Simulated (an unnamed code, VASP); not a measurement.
## BeCd2S3 in VASP and in the unnamed code

```
Be Cd S
1.0
     4.48112    0.00000    0.00000
    -2.24056    3.88076    0.00000
     0.00000    0.00000    9.45667
Be Cd S
1 2 3
Direct
  0.00000 0.00000 0.50000
  0.00000 0.00000 0.24804
  0.00000 0.00000 0.75196
  0.33333 0.66667 0.50000
  0.66667 0.33333 0.50000
  0.00000 0.00000 0.00000
```

Alike in both runs: functional PBE; k mesh 3 × 3 × 2; occupations gaussian, width 0.15 eV; no spin polarisation.

The unnamed code relaxed the structure, and its values are those at the end. VASP's run is a single point on that final structure, the one shown.

|  | VASP | unnamed code |
| --- | --- | --- |
| version | VASP 6.6.1 | unnamed code |
| potentials or method | VASP PAW PBE potentials, release 64 (Be, Cd, S) | scalar-relativistic, plane waves, PAW |
| plane-wave cutoff (eV) | 600 | 420 |
| valence electrons in the cell | 44 | 60 |

The unnamed code gave:

* gap on the k mesh at the Fermi level (eV): none
* pressure (GPa): 0.0
* rms of the force components (eV/Å): 0.010

Task: Which values does VASP return?

Result: gap on the k mesh at the Fermi level (eV): none; pressure (GPa): 0.2; rms of the force components (eV/Å): 0.028.

A gap of «none» marks a metal or a gap that the smearing closes. VASP's potentials hold 44 valence electrons a cell and the unnamed code's 60, so a difference there can come from the potentials and not from the codes.

The k mesh is coarse, so the values compare programs but aren't converged.

Run times:

|  | VASP | unnamed code |
| --- | --- | --- |
| wall time | not given | 18 s |
| run on | 1 core | 1 thread |
| processor | Intel Xeon 8259CL | Intel Xeon at 2.7 GHz |
| launch command | `mpirun -np 1 vasp_std > vasp.out` | `dft run input.yaml --threads 1 --pin off --max-ram 2560MiB --backend cpu --events-out ev --progress --plain --runs-dir out` |

Each time is that of a single run on a shared host, so it is rough. The unnamed code's time covers its whole relaxation, of 6 steps. The unnamed code was a development build.
